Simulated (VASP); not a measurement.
CsH: single point with r2SCAN

The system is CsH.

```xyz
2
Lattice="0.0000 3.4238 3.4238 3.4238 0.0000 3.4238 3.4238 3.4238 0.0000" Properties=species:S:1:pos:R:3 pbc="T T T"
Cs    0.0000    0.0000    0.0000
H     1.7119    1.7119    1.7119
```

This cell differs from its parent crystal: volume changed by -6%.

* Program: VASP 6.6.1
* Task: single point
* Functional: r2SCAN
* Potentials or basis: VASP PAW PBE potentials, release 64 (Cs_sv, H)
* Cutoff: 550 eV
* k mesh: 6 × 6 × 6
* Occupations: gaussian, width 0.01 eV
* Spin: no spin polarisation

```yaml
Pressure: 0.5 GPa
Band_gap_on_the_k_mesh: 3.10 eV, indirect (least direct gap 3.14 eV)
```

Levels at points of the mesh, in eV from the valence-band top:
```tsv
k point	band 1	band 2	band 3	band 4	band 5	band 6	band 7	band 8	band 9	band 10
(0.00, 0.00, 0.00)	-21.69	-7.96	-7.96	-7.96	-1.07	4.58	5.62	5.62	5.62	7.36
(0.50, 0.00, 0.00)	-21.65	-8.44	-8.01	-8.01	-0.29	4.05	5.52	5.52	6.78	8.49
(0.50, 0.50, 0.00)	-21.64	-8.43	-8.11	-8.11	-0.04	3.10	4.77	8.37	8.37	8.55
```

Wall time 3.2 min on 1 thread of Intel Xeon 8259CL, on a shared host, peak memory 0.26 GiB.

Caveat: the PAW data sets were made with another functional, which shifts forces and pressure a little; spin-orbit coupling is left out, which moves the levels of the heavy elements. A k mesh can miss the band edges.
